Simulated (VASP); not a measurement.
# TiO2 (I4_1/amd) in VASP: single point with PBE

Aim: the single point of TiO2 with PBE.

Everything below comes from runs of VASP 6.6.1. Logs are shortened: lines on timing, memory, paths and dates and some standing lists are left out, and cuts for length are marked.

## (1) The cell of the first run

Symmetry: I4_1/amd, No. 141, tetragonal system. Conventional cell: a = 3.799 Å, b = 3.799 Å, c = 9.703 Å, α = 90.00°, β = 90.00°, γ = 90.00°. Ti (site symmetry -4m2) has 6 O at 1.95 to 2.00 Å within 2.6 Å. Within 2.6 Å of O (site symmetry 2mm) lie 3 Ti at 1.95 to 2.00 Å and 2 O at 2.47 Å.

## (2) Single point, PBE

The input, INCAR:

```
PREC = Accurate ; ENCUT = 600
EDIFF = 1E-6 ; ISMEAR = 0
SIGMA = 0.02 ; LREAL = F
LASPH = T ; NELM = 120
ALGO = Normal ; ISIF = 2
LWAVE = F ; LCHARG = F
GGA = PE ; NBANDS = 33
GGA_COMPAT = F
```

The input, KPOINTS:

```
regular mesh
0
Gamma
  10 10 10
```

The input, POSCAR:

```
TiO2
1.0
   -1.8992819863      1.8992819863      4.8512681368
    1.8992819863     -1.8992819863      4.8512681368
    1.8992819863      1.8992819863     -4.8512681368
Ti O
2 4
Direct
    0.0000000000      0.0000000000      0.0000000000
    0.7500000000      0.2500000000      0.5000000000
    0.2064161402      0.2064161402      0.0000000000
    0.9564161402      0.4564161402      0.5000000000
    0.5435838598      0.0435838598      0.5000000000
    0.7935838598      0.7935838598      0.0000000000
```

Potentials or basis: VASP PAW PBE potentials, release 64 (Ti_sv, O).

The run is started by

```sh
$ cat potpaw_PBE.64/Ti_sv/POTCAR potpaw_PBE.64/O/POTCAR > POTCAR
$ mpirun -np 1 vasp_std > vasp.out
```

OUTCAR:

```text
PREC = Accurate
   ENCUT = 600
   EDIFF = 1E-6
   ISMEAR = 0
   LREAL = F
   LASPH = T
   NELM = 120
   ISIF = 2
   GGA = PE

 ion  position               nearest neighbor table
   1  0.000  0.000  0.000-   5 1.95   4 1.95   5 1.95   4 1.95   3 2.00   6 2.00
   2  0.750  0.250  0.500-   6 1.95   3 1.95   6 1.95   3 1.95   4 2.00   5 2.00
   3  0.206  0.206  0.000-   2 1.95   2 1.95   1 2.00
   4  0.956  0.456  0.500-   1 1.95   1 1.95   2 2.00
   5  0.544  0.044  0.500-   1 1.95   1 1.95   2 2.00
   6  0.794  0.794  0.000-   2 1.95   2 1.95   1 2.00

  LATTYP: Found a body centered tetragonal cell.
 ALAT       =     3.7985639726
 C/A-ratio  =     2.5542642808

  Lattice vectors:

 A1 = (  -1.8992819863,   1.8992819863,   4.8512681368)
 A2 = (   1.8992819863,  -1.8992819863,   4.8512681368)
 A3 = (   1.8992819863,   1.8992819863,  -4.8512681368)

Analysis of symmetry for initial positions (statically):
=====================================================================
 Subroutine PRICEL returns:
 Original cell was already a primitive cell.

 Routine SETGRP: Setting up the symmetry group for a
 body centered tetragonal supercell.

 Subroutine GETGRP returns: Found 16 space group operations
 (whereof  8 operations were pure point group operations)
 out of a pool of 16 trial point group operations.

The static configuration has the point symmetry D_2d.
 The point group associated with its full space group is D_4h.

Analysis of symmetry for dynamics (positions and initial velocities):
=====================================================================
 Subroutine PRICEL returns:
 Original cell was already a primitive cell.

 Routine SETGRP: Setting up the symmetry group for a
 body centered tetragonal supercell.

 Subroutine GETGRP returns: Found 16 space group operations
 (whereof  8 operations were pure point group operations)
 out of a pool of 16 trial point group operations.

The dynamic configuration has the point symmetry D_2d.
 The point group associated with its full space group is D_4h.

 Subroutine INISYM returns: Found 16 space group operations
 (whereof  8 operations are pure point group operations),
 and found     1 'primitive' translations

----------------------------------------------------------------------------------------

                                     Primitive cell

  volume of cell :      69.9994

  direct lattice vectors                    reciprocal lattice vectors
    -1.899281986  1.899281986  4.851268137     0.000000000  0.263257380  0.103065835
     1.899281986 -1.899281986  4.851268137     0.263257380  0.000000000  0.103065835
     1.899281986  1.899281986 -4.851268137     0.263257380  0.263257380  0.000000000

  length of vectors
     5.545209343  5.545209343  5.545209343     0.282713662  0.282713662  0.372302157

  position of ions in fractional coordinates (direct lattice)
     0.000000000  0.000000000  0.000000000
     0.750000000  0.250000000  0.500000000
     0.206416140  0.206416140  0.000000000
     0.956416140  0.456416140  0.500000000
     0.543583860  0.043583860  0.500000000
     0.793583860  0.793583860  0.000000000

  ion indices of the primitive-cell ions
   primitive index   ion index
                 1           1
                 2           2
                 3           3
                 4           4
                 5           5
                 6           6

----------------------------------------------------------------------------------------

 KPOINTS: regular mesh

Automatic generation of k-mesh.
 Grid dimensions read from file:
 generate k-points for:   10   10   10

 Generating k-lattice:

  Cartesian coordinates                     Fractional coordinates (reciprocal lattice)
     0.000000000  0.026325738  0.010306583     0.100000000  0.000000000 -0.000000000
     0.026325738  0.000000000  0.010306583     0.000000000  0.100000000 -0.000000000
     0.026325738  0.026325738  0.000000000     0.000000000  0.000000000  0.100000000

  Length of vectors
     0.028271366  0.028271366  0.037230216

  Shift w.r.t. Gamma in fractional coordinates (k-lattice)
     0.000000000  0.000000000  0.000000000

 Subroutine IBZKPT returns following result:
 ===========================================

 Found    102 irreducible k-points:

 Following reciprocal coordinates:
            Coordinates               Weight
  0.000000  0.000000  0.000000      1.000000
  0.100000  0.000000 -0.000000      8.000000
  0.200000  0.000000 -0.000000      8.000000
  0.300000  0.000000 -0.000000      8.000000
  0.400000  0.000000  0.000000      8.000000
  0.500000  0.000000  0.000000      4.000000
[... 16 lines left out ...]
  0.300000  0.300000 -0.000000      8.000000
  0.400000  0.300000 -0.000000     16.000000
 [... further k-points ...]
   k-points           NKPTS =    102   k-points in BZ     NKDIM =    102   number of bands    NBANDS=     33
   number of dos      NEDOS =    301   number of ions     NIONS =      6
   total plane-waves  NPLWV = 110592
   dimension x,y,z NGX =    48 NGY =   48 NGZ =   48
   dimension x,y,z NGXF=    96 NGYF=   96 NGZF=   96
   ions per type =               2   4
   NGX,Y,Z   is equivalent  to a cutoff of  14.39, 14.39, 14.39 a.u.
   NGXF,Y,Z  is equivalent  to a cutoff of  28.78, 28.78, 28.78 a.u.
 SYSTEM =  unknown system
   PREC   = accura    normal or accurate (medium, high low for compatibility)
   ISTART =      0    job   : 0-new  1-cont  2-samecut
   ICHARG =      2    charge: 1-file 2-atom 10-const
   ISPIN  =      1    spin polarized calculation?
   LNONCOLLINEAR =      F non collinear calculations
   LSORBIT =      F    spin-orbit coupling
   LASPH  =      T    aspherical Exc in radial PAW
   ENCUT  =  600.0 eV  44.10 Ry    6.64 a.u.  11.08 11.08 11.08*2*pi/ulx,y,z
   NELM   =    120;   NELMIN=  2; NELMDL= -5     # of ELM steps
   EDIFF  = 0.1E-05   stopping-criterion for ELM
   LREAL  =      F    real-space projection
   EDIFFG = 0.1E-04   stopping-criterion for IOM
   NSW    =      0    number of steps for IOM
   IBRION =     -1    ionic relax: 0-MD 1-quasi-New 2-CG
   NFREE  =      0    steps in history (QN), initial steepest desc. (CG)
   ISIF   =      2    stress and relaxation
   ISYM   =      2    0-nonsym 1-usesym 2-fastsym
   POTIM  = 0.5000    time-step for ionic-motion
   TEBEG  =    0.0;   TEEND  =   0.0 temperature during run
   PSTRESS=    0.0 pullay stress
   NELECT =      48.0000    total number of electrons
   NUPDOWN=      -1.0000    fix difference up-down
   EMIN   =  10.00;   EMAX   =-10.00  energy-range for DOS
   EFERMI =   0.00;   METHOD = LEGACY
   ISMEAR =     0;   SIGMA  =   0.02  broadening in eV -4-tet -1-fermi 0-gaus
   EFERMI_NEDOS =   21; number of points for ismear=-14 and -15
   IALGO  =     38    algorithm
   IMIX   =      4    mixing-type and parameters
     AMIX     =   0.40;   BMIX     =  1.00
     AMIX_MAG =   1.60;   BMIX_MAG =  1.00
  volume/ion in A,a.u.               =      11.67        78.73
  Fermi-wavevector in a.u.,A,eV,Ry     =   1.443634  2.728073 28.355629  2.084080
  Thomas-Fermi vector in A             =   2.562020
   LORBIT       =      0    0 simple, 1 ext, 2 COOP (PROOUT), +10 PAW based schemes
   GGA     = PE    functional components
   LHFCALC =     F    Hartree Fock is set to
   AEXX    =    0.0000 exact exchange contribution
   IVDW    =     0    specifies the selected vdW correction
   LEPSILON=     F    determine dielectric tensor
   LRPA    =     F    only Hartree local field effects (RPA)
 non-spin polarized calculation
 Gauss-broadening in eV      SIGMA  =   0.02
  energy-cutoff  :      600.00
  volume of cell :       70.00
 maximum number of plane-waves:      2366
 NGX is ok and might be reduce to    48
   NGX = 23   NGY = 23   NGZ = 23

 number of electron      47.9999998 magnetization

 Free energy of the ion-electron system (eV)
  ---------------------------------------------------
  ext. energy  EPLUGINS =         0.00000000
  ---------------------------------------------------
  free energy    TOTEN  =       -53.87335029 eV

  energy without entropy =      -53.87335029  energy(sigma->0) =      -53.87335029

 E-fermi :   3.3651     XC(G=0): -10.5912

 val. band max:        3.1384854443   @ k =  -0.4000   0.4000   0.0000
 cond. band min:       5.2531987041   @ k =   0.0000   0.0000   0.0000
 fundamental gap:      2.1147132598
 Fermi energy:         3.3650848206

 k-point     1 :       0.0000    0.0000    0.0000
  band No.  band energies     occupation
      1     -53.3165      2.00000
      2     -53.2656      2.00000
      3     -29.7454      2.00000
      4     -29.5270      2.00000
      5     -29.5270      2.00000
      6     -29.4657      2.00000
[... 25 lines left out ...]
     32       8.1985      0.00000
     33       8.3427      0.00000

 k-point     2 :       0.1000    0.0000   -0.0000
  band No.  band energies     occupation
      1     -53.3154      2.00000
      2     -53.2663      2.00000
      3     -29.7428      2.00000
      4     -29.5387      2.00000
      5     -29.5278      2.00000
      6     -29.4707      2.00000
[... 25 lines left out ...]
     32       8.3763      0.00000
     33       8.6145      0.00000

 k-point     3 :       0.2000    0.0000   -0.0000
  band No.  band energies     occupation
      1     -53.3123      2.00000
      2     -53.2684      2.00000
      3     -29.7359      2.00000
      4     -29.5683      2.00000
      5     -29.5298      2.00000
      6     -29.4827      2.00000
[... 25 lines left out ...]
     32       8.7253      0.00000
     33       9.0219      0.00000

 k-point     4 :       0.3000    0.0000   -0.0000
  band No.  band energies     occupation
      1     -53.3079      2.00000
      2     -53.2715      2.00000
      3     -29.7275      2.00000
      4     -29.6039      2.00000
      5     -29.5320      2.00000
      6     -29.4944      2.00000
[... 673 lines left out ...]
     32       9.4119      0.00000
     33       9.7270      0.00000

 k-point    23 :       0.3000    0.3000   -0.0000
  band No.  band energies     occupation
      1     -53.2971      2.00000
      2     -53.2795      2.00000
      3     -29.7027      2.00000
      4     -29.6496      2.00000
      5     -29.5689      2.00000
      6     -29.5286      2.00000
[... 25 lines left out ...]
     32       9.4047      0.00000
     33      10.2299      0.00000

 k-point    24 :       0.4000    0.3000   -0.0000
  band No.  band energies     occupation
      1     -53.2939      2.00000
      2     -53.2817      2.00000
      3     -29.7050      2.00000
      4     -29.6692      2.00000
      5     -29.5709      2.00000
      6     -29.5431      2.00000
[... 25 lines left out ...]
     32       9.4143      0.00000
     33      10.2912      0.00000

 [... further k-points ...]

------------------------ aborting loop because EDIFF is reached ----------------------------------------

  FORCE on cell =-STRESS in cart. coord.  units (eV):
  Direction    XX          YY          ZZ          XY          YZ          ZX
  --------------------------------------------------------------------------------------
  -------------------------------------------------------------------------------------
  Total        0.1880206      0.1880206      0.2143907      0.0000000      0.0000000      0.0000000
  in kB        4.3035001      4.3035001      4.9070701      0.0000000      0.0000000      0.0000000
  external PRESSURE =       4.5046901 kB  Pullay stress =       0.0000000 kB

 VOLUME and BASIS-vectors are now :
 -----------------------------------------------------------------------------
  energy-cutoff  :      600.00
  volume of cell :       70.00
      direct lattice vectors                 reciprocal lattice vectors
    -1.899281986  1.899281986  4.851268137     0.000000000  0.263257380  0.103065835
     1.899281986 -1.899281986  4.851268137     0.263257380  0.000000000  0.103065835
     1.899281986  1.899281986 -4.851268137     0.263257380  0.263257380  0.000000000

 POSITION                                       TOTAL-FORCE (eV/Angst)
 -----------------------------------------------------------------------------------
      0.00000      0.00000      0.00000         0.000000      0.000000      0.000000
      0.00000      1.89928      2.42563         0.000000      0.000000      0.000000
      0.00000      0.00000      2.00276         0.000000      0.000000      0.019469
      0.00000      1.89928      4.42839         0.000000      0.000000      0.019469
     -0.00000      1.89928      0.42287        -0.000000     -0.000000     -0.019469
      0.00000      0.00000      7.69978        -0.000000     -0.000000     -0.019469
 -----------------------------------------------------------------------------------
    total drift:                               -0.000000     -0.000000     -0.000000

  FREE ENERGIE OF THE ION-ELECTRON SYSTEM (eV)
  ---------------------------------------------------
  free  energy   TOTEN  =       -53.8733502855 eV

  energy  without entropy=      -53.8733502855  energy(sigma->0) =      -53.87335029
```

It took 15 min on 1 thread of Oxide Virtual Turin-like, shared host; peak memory 0.44 GiB.

Results:

| Quantity | Value |
| --- | --- |
| Free energy | -53.8734 eV |
| Pressure | 0.5 GPa |
| Largest force | 0.019 eV/Å |
| Band gap on the k mesh | 2.11 eV (least direct gap 2.41 eV) |

Forces on the atoms (eV/Å):
```
Ti   0.000  0.000  0.000
Ti   0.000  0.000  0.000
O    0.000  0.000  0.019
O    0.000  0.000  0.019
O    0.000  0.000 -0.019
O    0.000  0.000 -0.019
```

A k mesh can miss the band edges.
